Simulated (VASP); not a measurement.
# Li2As (Fm-3m) in VASP: a series of runs

Runs on Li2As. Level: PBE. Tasks: single point, relaxation of cell and atoms.

All numbers are computed with VASP 6.6.1; they aren't measurements. Logs are shortened: lines on timing, memory, paths and dates and some standing lists are left out, and cuts for length are marked.

## (1) The cell of the first run

Symmetry: Fm-3m, No. 225, cubic system. Conventional cell: a = 5.608 Å, b = 5.608 Å, c = 5.608 Å, α = 90.00°, β = 90.00°, γ = 90.00°. Within 3.2 Å of Li (site symmetry -43m) lie 4 As at 2.43 Å and 6 Li at 2.80 Å. Within 3.2 Å of As (site symmetry m-3m) lie 8 Li at 2.43 Å.

## (2) Single point, PBE

The input, INCAR:

```
SYSTEM = Li2As
  PREC = Accurate
  ENCUT = 750
  EDIFF = 1E-6
  ISMEAR = 0
  SIGMA = 0.1
  LREAL = .False.
  LASPH = .True.
  NELM = 120
  ALGO = Normal
  ISIF = 2
  LWAVE = .False.
  LCHARG = .False.
  GGA = PE
  NBANDS = 12
  GGA_COMPAT = .False.
```

The input, KPOINTS:

```
regular mesh
0
Gamma
  6 6 6
  0 0 0
```

The input, POSCAR:

```
Li2As
1.0
    0.0000000000      2.8038870238      2.8038870238
    2.8038870238      0.0000000000      2.8038870238
    2.8038870238      2.8038870238      0.0000000000
Li As
2 1
Direct
    0.2500000000      0.2500000000      0.2500000000
    0.7500000000      0.7500000000      0.7500000000
    0.0000000000      0.0000000000      0.0000000000
```

Potentials or basis: VASP PAW PBE potentials, release 64 (Li_sv, As).

The run is started by

```sh
> cat potpaw_PBE.64/Li_sv/POTCAR potpaw_PBE.64/As/POTCAR > POTCAR
> mpirun -np 1 vasp_std > vasp.out
```

OUTCAR:

```text
SYSTEM = Li2As
   PREC = Accurate
   ENCUT = 750
   EDIFF = 1E-6
   ISMEAR = 0
   LREAL = .False.
   LASPH = .True.
   NELM = 120
   ISIF = 2
   GGA = PE

 ion  position               nearest neighbor table
   1  0.250  0.250  0.250-   3 2.43   3 2.43   3 2.43   3 2.43
   2  0.750  0.750  0.750-   3 2.43   3 2.43   3 2.43   3 2.43
   3  0.000  0.000  0.000-   2 2.43   2 2.43   2 2.43   1 2.43   2 2.43   1 2.43   1 2.43   1 2.43

  LATTYP: Found a face centered cubic cell.
 ALAT       =     5.6077740476

  Lattice vectors:

 A1 = (   0.0000000000,   2.8038870238,   2.8038870238)
 A2 = (   2.8038870238,   0.0000000000,   2.8038870238)
 A3 = (   2.8038870238,   2.8038870238,   0.0000000000)

Analysis of symmetry for initial positions (statically):
=====================================================================
 Subroutine PRICEL returns:
 Original cell was already a primitive cell.

 Routine SETGRP: Setting up the symmetry group for a
 face centered cubic supercell.

 Subroutine GETGRP returns: Found 48 space group operations
 (whereof 48 operations were pure point group operations)
 out of a pool of 48 trial point group operations.

The static configuration has the point symmetry O_h .

Analysis of symmetry for dynamics (positions and initial velocities):
=====================================================================
 Subroutine PRICEL returns:
 Original cell was already a primitive cell.

 Routine SETGRP: Setting up the symmetry group for a
 face centered cubic supercell.

 Subroutine GETGRP returns: Found 48 space group operations
 (whereof 48 operations were pure point group operations)
 out of a pool of 48 trial point group operations.

The dynamic configuration has the point symmetry O_h .

 Subroutine INISYM returns: Found 48 space group operations
 (whereof 48 operations are pure point group operations),
 and found     1 'primitive' translations

----------------------------------------------------------------------------------------

                                     Primitive cell

  volume of cell :      44.0871

  direct lattice vectors                    reciprocal lattice vectors
     0.000000000  2.803887024  2.803887024    -0.178323875  0.178323875  0.178323875
     2.803887024  0.000000000  2.803887024     0.178323875 -0.178323875  0.178323875
     2.803887024  2.803887024  0.000000000     0.178323875  0.178323875 -0.178323875

  length of vectors
     3.965295056  3.965295056  3.965295056     0.308866012  0.308866012  0.308866012

  position of ions in fractional coordinates (direct lattice)
     0.250000000  0.250000000  0.250000000
     0.750000000  0.750000000  0.750000000
     0.000000000  0.000000000  0.000000000

[... 82 lines left out ...]
   EFERMI =   0.00;   METHOD = LEGACY
   ISMEAR =     0;   SIGMA  =   0.10  broadening in eV -4-tet -1-fermi 0-gaus
   EFERMI_NEDOS =   21; number of points for ismear=-14 and -15
   IALGO  =     38    algorithm
   IMIX   =      4    mixing-type and parameters
     AMIX     =   0.40;   BMIX     =  1.00
     AMIX_MAG =   1.60;   BMIX_MAG =  1.00
  volume/ion in A,a.u.               =      14.70        99.17
  Fermi-wavevector in a.u.,A,eV,Ry     =   1.030628  1.947604 14.452024  1.062194
  Thomas-Fermi vector in A             =   2.164735
   LORBIT       =      0    0 simple, 1 ext, 2 COOP (PROOUT), +10 PAW based schemes
   GGA     = PE    functional components
   LHFCALC =     F    Hartree Fock is set to
   AEXX    =    0.0000 exact exchange contribution
   IVDW    =     0    specifies the selected vdW correction
   LEPSILON=     F    determine dielectric tensor
   LRPA    =     F    only Hartree local field effects (RPA)
 non-spin polarized calculation
 Gauss-broadening in eV      SIGMA  =   0.10
  energy-cutoff  :      750.00
  volume of cell :       44.09
 maximum number of plane-waves:      2085
   NGX = 17   NGY = 17   NGZ = 17

 number of electron      10.9999996 magnetization

 Free energy of the ion-electron system (eV)
  ---------------------------------------------------
  ext. energy  EPLUGINS =         0.00000000
  ---------------------------------------------------
  free energy    TOTEN  =        -9.49238663 eV

  energy without entropy =       -9.48490210  energy(sigma->0) =       -9.48864436

 E-fermi :   2.4565     XC(G=0):  -9.1376

 val. band max:        2.4158734360   @ k =   0.1667   0.1667   0.0000
 cond. band min:       2.4818572771   @ k =   0.3333   0.1667   0.0000
 fundamental gap:      0.0659838412
 Fermi energy:         2.4564693536

 k-point     1 :       0.0000    0.0000    0.0000
  band No.  band energies     occupation
      1     -42.0791      2.00000
      2     -42.0236      2.00000
      3      -7.8344      2.00000
      4       3.6499      0.00000
      5       3.6499      0.00000
      6       3.6499      0.00000
      7       7.6822      0.00000
      8       7.9179      0.00000
      9       7.9179      0.00000
     10       7.9180      0.00000
     11      13.6286      0.00000
     12      13.6287      0.00000
[... 211 lines left out ...]
 k-point    16 :      -0.3333    0.5000    0.1667
  band No.  band energies     occupation
      1     -42.0541      2.00000
      2     -42.0448      2.00000
      3      -6.7564      2.00000
      4       0.3956      2.00000
      5       0.6653      2.00000
      6       0.8915      2.00000
      7       6.9734      0.00000
      8      10.0079      0.00000
      9      11.1789      0.00000
     10      12.6466      0.00000
     11      15.3928      0.00000
     12      15.4752      0.00000

------------------------ aborting loop because EDIFF is reached ----------------------------------------

  FORCE on cell =-STRESS in cart. coord.  units (eV):
  Direction    XX          YY          ZZ          XY          YZ          ZX
  --------------------------------------------------------------------------------------
  -------------------------------------------------------------------------------------
  Total        2.9487424      2.9487424      2.9487424      0.0000000      0.0000000     -0.0000000
  in kB      107.1607859    107.1607859    107.1607859      0.0000000      0.0000000     -0.0000000
  external PRESSURE =     107.1607859 kB  Pullay stress =       0.0000000 kB

 VOLUME and BASIS-vectors are now :
 -----------------------------------------------------------------------------
  energy-cutoff  :      750.00
  volume of cell :       44.09
      direct lattice vectors                 reciprocal lattice vectors
     0.000000000  2.803887024  2.803887024    -0.178323875  0.178323875  0.178323875
     2.803887024  0.000000000  2.803887024     0.178323875 -0.178323875  0.178323875
     2.803887024  2.803887024  0.000000000     0.178323875  0.178323875 -0.178323875

 POSITION                                       TOTAL-FORCE (eV/Angst)
 -----------------------------------------------------------------------------------
      1.40194      1.40194      1.40194         0.000000      0.000000      0.000000
      4.20583      4.20583      4.20583        -0.000000     -0.000000     -0.000000
      0.00000      0.00000      0.00000        -0.000000     -0.000000      0.000000
 -----------------------------------------------------------------------------------
    total drift:                                0.000000      0.000000      0.000000

  FREE ENERGIE OF THE ION-ELECTRON SYSTEM (eV)
  ---------------------------------------------------
  free  energy   TOTEN  =        -9.4923866299 eV

  energy  without entropy=       -9.4849020985  energy(sigma->0) =       -9.48864436
```

OSZICAR:

```text
N       E                     dE             d eps       ncg     rms          rms(c)
DAV:   1     0.429759905255E+02    0.42976E+02   -0.60129E+03   384   0.112E+03
DAV:   2    -0.261882177214E+01   -0.45595E+02   -0.44254E+02   456   0.222E+02
DAV:   3    -0.942911309412E+01   -0.68103E+01   -0.67520E+01   704   0.484E+01
DAV:   4    -0.953464220062E+01   -0.10553E+00   -0.10549E+00   492   0.952E+00
DAV:   5    -0.953619134719E+01   -0.15491E-02   -0.15491E-02   564   0.966E-01    0.189E+00
DAV:   6    -0.949548961616E+01    0.40702E-01   -0.34693E-02   496   0.814E-01    0.115E+00
DAV:   7    -0.949101919158E+01    0.44704E-02   -0.39379E-02   524   0.956E-01    0.240E-01
DAV:   8    -0.949237120041E+01   -0.13520E-02   -0.53334E-03   516   0.446E-01    0.119E-01
DAV:   9    -0.949236562588E+01    0.55745E-05   -0.10995E-04   488   0.742E-02    0.180E-02
DAV:  10    -0.949238653227E+01   -0.20906E-04   -0.32108E-05   476   0.367E-02    0.789E-03
DAV:  11    -0.949238662987E+01   -0.97603E-07   -0.20440E-06   456   0.111E-02
   1 F= -.94923866E+01 E0= -.94886444E+01  d E =-.748453E-02
```

stdout:

```text
POSCAR found type information on POSCAR LiAs
 POSCAR found :  2 types and       3 ions
 scaLAPACK will be used
 LDA part: xc-table for (Slater+PW92), standard interpolation
 POSCAR, INCAR and KPOINTS ok, starting setup
 FFT: planning ... GRIDC
 FFT: planning ... GRID_SOFT
 FFT: planning ... GRID
 WAVECAR not read
 entering main loop
```

It took 16 s on 1 thread of Intel Xeon (Emerald Rapids), shared host; peak memory 0.2 GiB.

What came out:

- Free energy: -9.4924 eV
- Pressure: 10.7 GPa
- Band gap on the k mesh: zero (an odd number of electrons rules out a gap without spin polarisation)

Caveat: the cell stands under pressure.

## (3) Relaxation of cell and atoms, PBE

The input, INCAR:

```
SYSTEM = Li2As
PREC     = Accurate       ! precision mode
ENCUT    = 750            ! plane-wave cutoff, eV
EDIFF    = 1E-7           ! SCF threshold, eV
ISMEAR   = 0              ! smearing method
SIGMA    = 0.1            ! smearing width, eV
LREAL    = .FALSE.        ! projectors in reciprocal space
LASPH    = .TRUE.         ! aspherical terms in the spheres
NELM     = 120            ! most SCF steps
ALGO     = Normal         ! electronic algorithm
ISIF     = 3              ! what is computed and relaxed
LWAVE    = .FALSE.        ! write WAVECAR
LCHARG   = .FALSE.        ! write CHGCAR
GGA      = PE             ! functional
IBRION   = 2              ! ionic algorithm
NSW      = 90             ! ionic steps
EDIFFG   = -0.04          ! ionic threshold
GGA_COMPAT= .FALSE.      
NELMIN   = 4
```

The input, KPOINTS:

```
Automatic mesh
0
G
  6 6 6
  0 0 0
```

POSCAR is that of step 2.

Potentials or basis: VASP PAW PBE potentials, release 64 (Li_sv, As).

The run is started by

```sh
> cat potpaw_PBE.64/Li_sv/POTCAR potpaw_PBE.64/As/POTCAR > POTCAR
> mpirun -np 1 vasp_std > vasp.out
```

Run time: 33 s. Hardware: 1 thread of Intel Xeon 8481C, shared host; peak memory 0.22 GiB.

The run converged. Its results:

```yaml
Free_energy: -9.8027 eV
Relaxed_volume: 18.55 Å³/atom
Relaxed_cell: a = 4.285 Å, b = 4.285 Å, c = 4.285 Å, α = 60.00°, β = 60.00°, γ = 60.00°
Space_group_after_relaxing_to_0.1_Å: Fm-3m (No. 225)
Energy_gained_by_relaxing: 103.5 meV/atom
Ionic_steps: 4
Pressure_after_relaxing: -0.2 GPa
Band_gap_on_the_k_mesh: zero (an odd number of electrons rules out a gap without spin polarisation)
```

Step by step:
```
step  energy change (eV)  largest force (eV/Å)  pressure (GPa)  volume (Å³)
   1              0.0000                0.0000           10.73        44.09
   2             -0.2686                0.0000            3.14        50.67
   3             -0.2881                0.0000           -1.78        59.11
   4             -0.3104                0.0000           -0.20        55.64
```

Final structure:
```
Li As
1.0
     0.00000    3.03012    3.03012
     3.03012    0.00000    3.03012
     3.03012    3.03012    0.00000
Li As
2 1
Direct
  0.25000 0.25000 0.25000
  0.75000 0.75000 0.75000
  0.00000 0.00000 0.00000
```

Levels at points of the mesh, in eV from the Fermi level:
| k point | band 2 | band 3 | band 4 | band 5 | band 6 | band 7 | band 8 | band 9 |
| --- | --- | --- | --- | --- | --- | --- | --- | --- |
| (0.00, 0.00, 0.00) | -44.84 | -9.66 | 0.91 | 0.91 | 0.91 | 3.82 | 5.23 | 5.23 |
| (0.50, 0.00, 0.00) | -44.85 | -9.11 | -2.63 | 0.23 | 0.23 | 5.14 | 5.56 | 5.56 |
| (0.50, 0.50, 0.00) | -44.85 | -8.94 | -1.89 | -0.91 | -0.91 | 2.76 | 5.74 | 10.57 |

Caveat: the volume moved by over 15 % at a fixed basis, so the end points are rough.

The gap in the log of VASP goes by the Fermi energy; the results here count the filled bands.